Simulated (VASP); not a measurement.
Crystal: VN2.

```xyz
6
Lattice="-2.1507 2.1507 2.4914 2.1507 -2.1507 2.4914 2.1507 2.1507 -2.4914" Properties=species:S:1:pos:R:3 pbc="T T T"
V     0.0000    0.0000    1.2457
V     0.0000    0.0000    3.7370
N     2.6459    0.4951    0.0000
N     1.6556    0.4951    2.4914
N    -0.4951    1.6556    2.4914
N     0.4951    1.6556    0.0000
```

Base run:

```yaml
Program: VASP 6.6.1
Functional: PBEsol
Potentials_or_basis: VASP PAW PBE potentials, release 64 (V_sv, N)
Cutoff: 520 eV
k_mesh: 6 × 6 × 6, shifted
Occupations: gaussian, width 0.1 eV
Spin: no spin polarisation
```

Its results: band gap on the k mesh zero (band 23 reaches 11.45 eV, above the bottom of band 24 at 11.31 eV); pressure -10.9 GPa; largest force 0.373 eV/Å.

After a change of settings the same cell gave: band gap on the k mesh zero (band 23 reaches 11.44 eV, above the bottom of band 24 at 11.30 eV); pressure -7.6 GPa; largest force 0.063 eV/Å. Which change was it?
A. k mesh from 6 × 6 × 6, shifted to 16 × 16 × 16; further incar settings from ALGO = Normal; EDIFF = 1e-06; NBANDS = 32 to ALGO = Normal; EDIFF = 1e-07; NBANDS = 32
B. k mesh from 6 × 6 × 6, shifted to 12 × 12 × 12; occupations from gaussian, width 0.1 eV to methfessel-paxton, width 0.1 eV
C. k mesh from 6 × 6 × 6, shifted to 18 × 18 × 18
D. k mesh from 6 × 6 × 6, shifted to 2 × 2 × 2

D.

Caveats: some runs use coarse meshes; the PAW data sets were made with another functional, which shifts forces and pressure a little; the run has no spin polarisation.

Time and hardware: 15 timed runs behind this (PBEsol single point; inputs of 6 atoms) took 4.4 s to 7.2 min of wall time each (median 98 s), on one MPI rank of AMD EPYC 9R45 (Zen 5) or Intel Xeon 6975P-C (Granite Rapids). Launch command of the longest: `mpirun -np 1 vasp_std > vasp.out`. The hosts were shared with other jobs.
